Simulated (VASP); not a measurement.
A run of VASP 6.6.1 is set up as follows.

Contents of INCAR:

```
PREC = Accurate ; ENCUT = 400
EDIFF = 1E-8 ; ISMEAR = -1
SIGMA = 0.05 ; LREAL = F
LASPH = T ; NELM = 120
ALGO = Normal ; ISIF = 2
LWAVE = F ; LCHARG = F
GGA = CA ; LEFG = T
NBANDS = 12 ; GGA_COMPAT = F
```

KPOINTS

```
regular mesh
0
Gamma
  14 14 14
```

Contents of POSCAR:

```
Ti
1.0
    0.0000000000      1.9894000000      2.0300000000
    1.9894000000      0.0000000000      2.0300000000
    1.9894000000      1.9894000000      0.0000000000
Ti
1
Direct
    0.0000000000      0.0000000000      0.0000000000
```

Potentials or basis: VASP PAW LDA potentials, release 64 (Ti_sv).

Launch:

```sh
$ cat potpaw_LDA.64/Ti_sv/POTCAR > POTCAR
$ mpirun -np 1 vasp_std > vasp.out
```

(1) Estimate the band gap on the k mesh.

(2) What does it give for the pressure?

Answers

(1) zero (bands 6 and 7 overlap by 1.28 eV).

(2) -1.3 GPa.

Caveat: the cell differs from its parent crystal (equal xx and yy strain of -2 %); without QUAD_EFG the Cq values of the log hold for a quadrupole moment of 1 mb, not for the nuclei.

The VASP run behind this took 26 s of wall time on one MPI rank of Intel Xeon (Emerald Rapids). The host was shared, so the time is rough.
